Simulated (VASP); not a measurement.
# Au (P4/mmm) in VASP: electric field gradients with PBE

Aim: the electric field gradients of Au with PBE.

All numbers are computed with VASP 6.6.1; they aren't measurements. Logs are shortened: lines on timing, memory, paths and dates and some standing lists are left out, and cuts for length are marked.

## 1. The cell of the first run

Symmetry: P4/mmm, No. 123, tetragonal system. The conventional cell has a = 2.762 Å, b = 2.762 Å, c = 2.720 Å, α = 90.00°, β = 90.00°, γ = 90.00°. Within 3.6 Å of Au (site symmetry 4/mmm) lie 6 Au at 2.72 to 2.76 Å.

This isn't the form of Au at room conditions, which is fcc.

## 2. Electric field gradients, PBE (z stretched by -1 % at fixed volume)

Contents of INCAR:

```
ALGO = Normal
EDIFF = 1E-8
ENCUT = 400
GGA = PE
GGA_COMPAT = False
ISIF = 2
ISMEAR = -1
LASPH = True
LCHARG = False
LEFG = True
LREAL = False
LWAVE = False
NBANDS = 16
NELM = 120
PREC = Accurate
SIGMA = 0.08
```

Contents of KPOINTS:

```
k-points
0
Gamma
  12 12 12
```

Contents of POSCAR:

```
Au
1.0
    2.7616797833      0.0000000000      0.0000000000
    0.0000000000      2.7616797833      0.0000000000
    0.0000000000      0.0000000000      2.7203583227
Au
1
Direct
    0.0000000000      0.0000000000      0.0000000000
```

Potentials or basis: VASP PAW PBE potentials, release 64 (Au_sv_GW).

Command:

```sh
> cat potpaw_PBE.64/Au_sv_GW/POTCAR > POTCAR
> mpirun -np 1 vasp_std > vasp.out
```

OUTCAR:

```text
EDIFF = 1E-8
   ENCUT = 400
   GGA = PE
   ISIF = 2
   ISMEAR = -1
   LASPH = True
   LREAL = False
   NELM = 120
   PREC = Accurate

 ion  position               nearest neighbor table
   1  0.000  0.000  0.000-

  LATTYP: Found a simple tetragonal cell.
 ALAT       =     2.7616797833
 C/A-ratio  =     0.9850375627

  Lattice vectors:

 A1 = (   2.7616797833,   0.0000000000,   0.0000000000)
 A2 = (   0.0000000000,   2.7616797833,   0.0000000000)
 A3 = (   0.0000000000,   0.0000000000,   2.7203583227)

Analysis of symmetry for initial positions (statically):
=====================================================================
 Subroutine PRICEL returns:
 Original cell was already a primitive cell.

 Routine SETGRP: Setting up the symmetry group for a
 simple tetragonal supercell.

 Subroutine GETGRP returns: Found 16 space group operations
 (whereof 16 operations were pure point group operations)
 out of a pool of 16 trial point group operations.

The static configuration has the point symmetry D_4h.

Analysis of symmetry for dynamics (positions and initial velocities):
=====================================================================
 Subroutine PRICEL returns:
 Original cell was already a primitive cell.

 Routine SETGRP: Setting up the symmetry group for a
 simple tetragonal supercell.

 Subroutine GETGRP returns: Found 16 space group operations
 (whereof 16 operations were pure point group operations)
 out of a pool of 16 trial point group operations.

The dynamic configuration has the point symmetry D_4h.

 Subroutine INISYM returns: Found 16 space group operations
 (whereof 16 operations are pure point group operations),
 and found     1 'primitive' translations

----------------------------------------------------------------------------------------

                                     Primitive cell

  volume of cell :      20.7478

  direct lattice vectors                    reciprocal lattice vectors
     2.761679783  0.000000000  0.000000000     0.362098461  0.000000000  0.000000000
     0.000000000  2.761679783  0.000000000     0.000000000  0.362098461  0.000000000
     0.000000000  0.000000000  2.720358323     0.000000000  0.000000000  0.367598633

  length of vectors
     2.761679783  2.761679783  2.720358323     0.362098461  0.362098461  0.367598633

  position of ions in fractional coordinates (direct lattice)
     0.000000000  0.000000000  0.000000000

  ion indices of the primitive-cell ions
   primitive index   ion index
                 1           1

----------------------------------------------------------------------------------------

 KPOINTS: k-points

Automatic generation of k-mesh.
 Grid dimensions read from file:
 generate k-points for:   12   12   12

 Generating k-lattice:

  Cartesian coordinates                     Fractional coordinates (reciprocal lattice)
     0.030174872  0.000000000  0.000000000     0.083333333  0.000000000  0.000000000
     0.000000000  0.030174872  0.000000000     0.000000000  0.083333333  0.000000000
     0.000000000  0.000000000  0.030633219     0.000000000  0.000000000  0.083333333

  Length of vectors
     0.030174872  0.030174872  0.030633219

  Shift w.r.t. Gamma in fractional coordinates (k-lattice)
     0.000000000  0.000000000  0.000000000

 Subroutine IBZKPT returns following result:
 ===========================================

 Found    196 irreducible k-points:

 Following reciprocal coordinates:
            Coordinates               Weight
  0.000000  0.000000  0.000000      1.000000
  0.083333  0.000000  0.000000      4.000000
  0.166667  0.000000  0.000000      4.000000
  0.250000  0.000000  0.000000      4.000000
  0.333333  0.000000  0.000000      4.000000
  0.416667  0.000000  0.000000      4.000000
[... 16 lines left out ...]
  0.333333  0.333333  0.000000      4.000000
  0.416667  0.333333  0.000000      8.000000
 [... further k-points ...]
   k-points           NKPTS =    196   k-points in BZ     NKDIM =    196   number of bands    NBANDS=     16
   number of dos      NEDOS =    301   number of ions     NIONS =      1
   total plane-waves  NPLWV =   5832
   dimension x,y,z NGX =    18 NGY =   18 NGZ =   18
   dimension x,y,z NGXF=    36 NGYF=   36 NGZF=   36
   ions per type =               1
   NGX,Y,Z   is equivalent  to a cutoff of  10.84, 10.84, 11.00 a.u.
   NGXF,Y,Z  is equivalent  to a cutoff of  21.67, 21.67, 22.00 a.u.
 SYSTEM =  unknown system
   PREC   = accura    normal or accurate (medium, high low for compatibility)
   ISTART =      0    job   : 0-new  1-cont  2-samecut
   ICHARG =      2    charge: 1-file 2-atom 10-const
   ISPIN  =      1    spin polarized calculation?
   LNONCOLLINEAR =      F non collinear calculations
   LSORBIT =      F    spin-orbit coupling
   LASPH  =      T    aspherical Exc in radial PAW
   ENCUT  =  400.0 eV  29.40 Ry    5.42 a.u.   4.50  4.50  4.44*2*pi/ulx,y,z
   NELM   =    120;   NELMIN=  2; NELMDL= -5     # of ELM steps
   EDIFF  = 0.1E-07   stopping-criterion for ELM
   LREAL  =      F    real-space projection
   EDIFFG = 0.1E-06   stopping-criterion for IOM
   NSW    =      0    number of steps for IOM
   IBRION =     -1    ionic relax: 0-MD 1-quasi-New 2-CG
   NFREE  =      0    steps in history (QN), initial steepest desc. (CG)
   ISIF   =      2    stress and relaxation
   ISYM   =      2    0-nonsym 1-usesym 2-fastsym
   POTIM  = 0.5000    time-step for ionic-motion
   TEBEG  =    0.0;   TEEND  =   0.0 temperature during run
   PSTRESS=    0.0 pullay stress
   NELECT =      19.0000    total number of electrons
   NUPDOWN=      -1.0000    fix difference up-down
   EMIN   =  10.00;   EMAX   =-10.00  energy-range for DOS
   EFERMI =   0.00;   METHOD = LEGACY
   ISMEAR =    -1;   SIGMA  =   0.08  broadening in eV -4-tet -1-fermi 0-gaus
   EFERMI_NEDOS =   21; number of points for ismear=-14 and -15
   IALGO  =     38    algorithm
   IMIX   =      4    mixing-type and parameters
     AMIX     =   0.40;   BMIX     =  1.00
     AMIX_MAG =   1.60;   BMIX_MAG =  1.00
  volume/ion in A,a.u.               =      20.75       140.01
  Fermi-wavevector in a.u.,A,eV,Ry     =   1.589773  3.004235 34.387067  2.527378
  Thomas-Fermi vector in A             =   2.688571
   LORBIT       =      0    0 simple, 1 ext, 2 COOP (PROOUT), +10 PAW based schemes
   GGA     = PE    functional components
   LHFCALC =     F    Hartree Fock is set to
   AEXX    =    0.0000 exact exchange contribution
   IVDW    =     0    specifies the selected vdW correction
   LEPSILON=     F    determine dielectric tensor
   LRPA    =     F    only Hartree local field effects (RPA)
 non-spin polarized calculation
  energy-cutoff  :      400.00
  volume of cell :       20.75
 maximum number of plane-waves:       389
   NGX =  9   NGY =  9   NGZ =  9

 number of electron      19.0000009 magnetization

 Free energy of the ion-electron system (eV)
  ---------------------------------------------------
  ext. energy  EPLUGINS =         0.00000000
  ---------------------------------------------------
  free energy    TOTEN  =        -2.38759697 eV

  energy without entropy =       -2.38083887  energy(sigma->0) =       -2.38421792

 E-fermi :   5.7613     XC(G=0): -11.9068

 val. band max:        5.7507582489   @ k =   0.5000   0.0000   0.0833
 cond. band min:       5.7622583180   @ k =   0.2500   0.0000   0.4167
 fundamental gap:      0.0115000691
 Fermi energy:         5.7613363179

 k-point     1 :       0.0000    0.0000    0.0000
  band No.  band energies     occupation
      1     -99.2119      2.00000
      2     -50.4496      2.00000
      3     -50.4496      2.00000
      4     -50.4471      2.00000
      5      -1.9946      2.00000
      6       0.0847      2.00000
[... 8 lines left out ...]
     15      26.7313      0.00000
     16      27.0587      0.00000

 k-point     2 :       0.0833    0.0000    0.0000
  band No.  band energies     occupation
      1     -99.2111      2.00000
      2     -50.4620      2.00000
      3     -50.4483      2.00000
      4     -50.4464      2.00000
      5      -1.8324      2.00000
      6       0.1232      2.00000
[... 8 lines left out ...]
     15      26.4209      0.00000
     16      27.5909      0.00000

 k-point     3 :       0.1667    0.0000    0.0000
  band No.  band energies     occupation
      1     -99.2100      2.00000
      2     -50.4978      2.00000
      3     -50.4457      2.00000
      4     -50.4435      2.00000
      5      -1.4032      2.00000
      6       0.1983      2.00000
[... 8 lines left out ...]
     15      25.6341      0.00000
     16      30.0814      0.00000
[... 362 lines left out ...]
 k-point    23 :       0.3333    0.3333    0.0000
  band No.  band energies     occupation
      1     -99.2001      2.00000
      2     -50.5792      2.00000
      3     -50.5789      2.00000
      4     -50.4256      2.00000
      5       0.4025      2.00000
      6       1.0443      2.00000
[... 8 lines left out ...]
     15      27.1234      0.00000
     16      28.0892      0.00000

 k-point    24 :       0.4167    0.3333    0.0000
  band No.  band energies     occupation
      1     -99.1987      2.00000
      2     -50.6127      2.00000
      3     -50.5760      2.00000
      4     -50.4228      2.00000
      5       0.5284      2.00000
      6       0.7909      2.00000
[... 8 lines left out ...]
     15      27.8288      0.00000
     16      28.2932      0.00000

 [... further k-points ...]
[... 5 lines left out ...]
  --------------------------------------------------------------------------------------
  -------------------------------------------------------------------------------------
  Total       -0.5697443     -0.5697443     -0.1210084      0.0000000      0.0000000      0.0000000
  in kB      -43.9964713    -43.9964713     -9.3444406      0.0000000      0.0000000      0.0000000
  external PRESSURE =     -32.4457944 kB  Pullay stress =       0.0000000 kB

 VOLUME and BASIS-vectors are now :
 -----------------------------------------------------------------------------
  energy-cutoff  :      400.00
  volume of cell :       20.75
      direct lattice vectors                 reciprocal lattice vectors
     2.761679783  0.000000000  0.000000000     0.362098461  0.000000000  0.000000000
     0.000000000  2.761679783  0.000000000     0.000000000  0.362098461  0.000000000
     0.000000000  0.000000000  2.720358323     0.000000000  0.000000000  0.367598633

 POSITION                                       TOTAL-FORCE (eV/Angst)
 -----------------------------------------------------------------------------------
      0.00000      0.00000      0.00000         0.000000      0.000000      0.000000
 -----------------------------------------------------------------------------------
    total drift:                                0.000000      0.000000     -0.000000

  FREE ENERGIE OF THE ION-ELECTRON SYSTEM (eV)
  ---------------------------------------------------
  free  energy   TOTEN  =        -2.3875969689 eV

  energy  without entropy=       -2.3808388729  energy(sigma->0) =       -2.38421792

 Electric field gradients (V/A^2)
---------------------------------------------------------------------
 ion       V_xx      V_yy      V_zz      V_xy      V_xz      V_yz
---------------------------------------------------------------------
   1       5.426     5.426   -10.852     0.000     0.000    -0.000
---------------------------------------------------------------------

 Electric field gradients after diagonalization (V/A^2)
 (convention: |V_zz| > |V_xx| > |V_yy|)
----------------------------------------------------------------------
 ion       V_xx      V_yy      V_zz     asymmetry (V_yy - V_xx)/ V_zz
----------------------------------------------------------------------
   1       5.426     5.426   -10.852       0.000
----------------------------------------------------------------------

           NMR quadrupolar parameters

 Cq : quadrupolar parameter    Cq=e*Q*V_zz/h
 eta: asymmetry parameters     (V_yy - V_xx)/ V_zz
 Q  : nuclear electric quadrupole moment in mb (millibarn)
----------------------------------------------------------------------
 ion       Cq(MHz)       eta       Q (mb)
----------------------------------------------------------------------
   1      -0.026       0.000       1.000
----------------------------------------------------------------------
```

Wall time 20 s (1 thread of AMD EPYC 9R45 (Zen 5), shared host); peak memory 0.13 GiB.

What came out:

```yaml
Free_energy: -2.3876 eV
Pressure: -3.2 GPa
Band_gap_on_the_k_mesh: zero (an odd number of electrons rules out a gap without spin polarisation)
Largest_electric_field_gradient_by_atom: Au -10.9 V/Å²
```

Stress tensor (GPa, compression positive):
```
-4.40  0.00  0.00
 0.00 -4.40  0.00
 0.00  0.00 -0.93
```

Levels at points of the mesh, in eV from the Fermi level:
| k point | band 6 | band 7 | band 8 | band 9 | band 10 | band 11 | band 12 | band 13 |
| --- | --- | --- | --- | --- | --- | --- | --- | --- |
| (0.00, 0.00, 0.00) | -5.68 | -5.58 | -1.52 | -1.45 | -1.45 | 13.67 | 13.67 | 14.26 |
| (0.50, 0.00, 0.00) | -5.26 | -2.90 | -2.80 | -1.32 | -0.45 | 1.91 | 16.36 | 18.48 |
| (0.50, 0.50, 0.00) | -5.04 | -2.56 | -2.56 | -0.40 | 3.75 | 3.75 | 6.18 | 11.36 |
| (0.00, 0.00, 0.50) | -5.16 | -2.98 | -2.98 | -1.37 | -0.36 | 2.25 | 16.20 | 18.34 |
| (0.50, 0.00, 0.50) | -4.82 | -2.73 | -2.63 | -0.30 | 3.86 | 3.95 | 6.47 | 11.49 |
| (0.50, 0.50, 0.50) | -4.94 | -4.81 | -0.30 | -0.18 | 8.39 | 8.47 | 8.47 | 10.18 |

Electric field gradients, principal values (V/Å²):
| atom | least | middle | greatest (by size) |
| --- | --- | --- | --- |
| 1 Au | 5.426 | 5.426 | -10.852 |

Caveat: the cell stands under tension; without QUAD_EFG the Cq values of the log hold for a quadrupole moment of 1 mb, not for the nuclei; spin-orbit coupling is left out, which moves the levels of the heavy elements.
